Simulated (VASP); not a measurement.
Input of a VASP 6.6.1 run:

The input INCAR:

```
SYSTEM = Au
PREC = Accurate
ENCUT = 500
EDIFF = 1E-6
ISMEAR = 0
SIGMA = 0.05
LREAL = .False.
LASPH = .True.
NELM = 120
ALGO = Normal
ISIF = 2
LWAVE = .False.
LCHARG = .False.
GGA = PS
NBANDS = 12
GGA_COMPAT = .False.
```

File KPOINTS:

```
Automatic mesh
0
Gamma
  22 22 22
  0 0 0
```

File POSCAR:

```
Au
1.0
    0.0000000000      1.7197592046      1.7197592046
    1.7197592046      0.0000000000      1.7197592046
    1.7197592046      1.7197592046      0.0000000000
Au
1
Direct
    0.0000000000      0.0000000000      0.0000000000
```

Potentials or basis: VASP PAW PBE potentials, release 64 (Au).

Launch:

```sh
$ cat potpaw_PBE.64/Au/POTCAR > POTCAR
$ mpirun -np 1 vasp_std > vasp.out
```

(1) What does it give for the band gap on the k mesh?

(2) What does it give for the pressure?

Answers

(1) zero (an odd number of electrons rules out a gap without spin polarisation).

(2) 373.6 GPa.

Caveat: the cell stands under pressure; the PAW data sets were made with another functional, which shifts forces and pressure a little; spin-orbit coupling is left out, which moves the levels of the heavy elements.

The PBEsol single point behind this took 44 s of wall time on one MPI rank of Intel Xeon 8481C. The host was shared, so the time is rough.
